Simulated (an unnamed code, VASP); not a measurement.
One calculation of C, two programs

The input INCAR:

```
SYSTEM = C
PREC = Accurate
ENCUT = 600
EDIFF = 1E-6
ISMEAR = 0
SIGMA = 0.1
LREAL = .FALSE.
LASPH = .TRUE.
NELM = 100
ALGO = Fast
ISIF = 3
LWAVE = .FALSE.
LCHARG = .FALSE.
GGA = PE
IBRION = 2
NSW = 100
EDIFFG = -0.01
```

File KPOINTS:

```
Automatic mesh
0
G
  18 18 4
  0 0 0
```

Contents of POSCAR:

```
C
1.0
    2.4665402161      0.0000000000      0.0000000000
   -1.2332701081      2.1360864866      0.0000000000
    0.0000000000      0.0000000000     15.3971141082
C
8
Direct
    0.3333333333      0.6666666667      0.4999687019
    0.6666666667      0.3333333333      0.9999687019
    0.3333333333      0.6666666667      0.0000312981
    0.6666666667      0.3333333333      0.5000312981
    0.0000000000      0.0000000000      0.2500000000
    0.0000000000      0.0000000000      0.7500000000
    0.3333333333      0.6666666667      0.2500000000
    0.6666666667      0.3333333333      0.7500000000
```

Input for the unnamed code:

```yaml
crystal:
  lattice:
    - [2.4665402161, 0.0, 0.0]
    - [-1.2332701081, 2.1360864866, 0.0]
    - [0.0, 0.0, 15.3971141082]
  atoms:
    - { symbol: C, position: [0.3333333333, 0.6666666667, 0.4999687019] }
    - { symbol: C, position: [0.6666666667, 0.3333333333, 0.9999687019] }
    - { symbol: C, position: [0.3333333333, 0.6666666667, 3.12981e-05] }
    - { symbol: C, position: [0.6666666667, 0.3333333333, 0.5000312981] }
    - { symbol: C, position: [0.0, 0.0, 0.25] }
    - { symbol: C, position: [0.0, 0.0, 0.75] }
    - { symbol: C, position: [0.3333333333, 0.6666666667, 0.25] }
    - { symbol: C, position: [0.6666666667, 0.3333333333, 0.75] }
basis:
  ecutwfc: 420
kpoints:
  mp_grid: { grid: [18, 18, 4] }
hamiltonian:
  xc: pbe
scf:
  occupations: { method: gaussian, width: 0.1 }
output:
  forces: true
  stress: true
  eigenvalues: true
  write_density: true
  write_potential: true
  elf: true
  volumetric_format: npy
relax:
  adjacent_minimum: "off"
  f_tol: 0.01
  max_steps: 80
  cell: { stress_tol: 0.05 }
```

Alike in both runs: task relaxation of cell and atoms; functional PBE; k mesh 18 × 18 × 4; occupations gaussian, width 0.1 eV; no spin polarisation.

```csv
,VASP,unnamed code
version,VASP 6.6.1,unnamed code
potentials or method,"VASP PAW PBE potentials, release 64 (C)","scalar-relativistic, plane waves, PAW"
plane-wave cutoff (eV),600,420
valence electrons in the cell,32,32
```

|  | VASP | unnamed code | unnamed code less VASP |
| --- | --- | --- | --- |
| gap on the k mesh at the Fermi level, each at its own relaxed structure (eV) | none | none | - |
| relaxed volume (Å³/atom) | 10.67 | 11.16 | +0.497 |
| relaxed length of the cell vector where the two differ most in proportion (Å) | 16.191 | 16.951 | +0.7595 |

A gap of «none» marks a metal or a gap that the smearing closes.

Run times:

|  | unnamed code | VASP |
| --- | --- | --- |
| wall time | 130 s | not given |
| run on | 1 thread | 1 core |
| processor | Intel Xeon 6975P-C (Granite Rapids) | virtual AMD Turin |
| launch command | `dft run input.yaml --threads 1 --pin off --max-ram 2048MiB --backend cpu --events-out ev --progress --plain --runs-dir out` | `mpirun -np 1 vasp_std > vasp.out` |

Each time is that of a single run on a host shared with other jobs, which can slow it. The unnamed code's time covers its whole relaxation, of 18 steps. The unnamed code was a development build. These times show the scale of the cost.
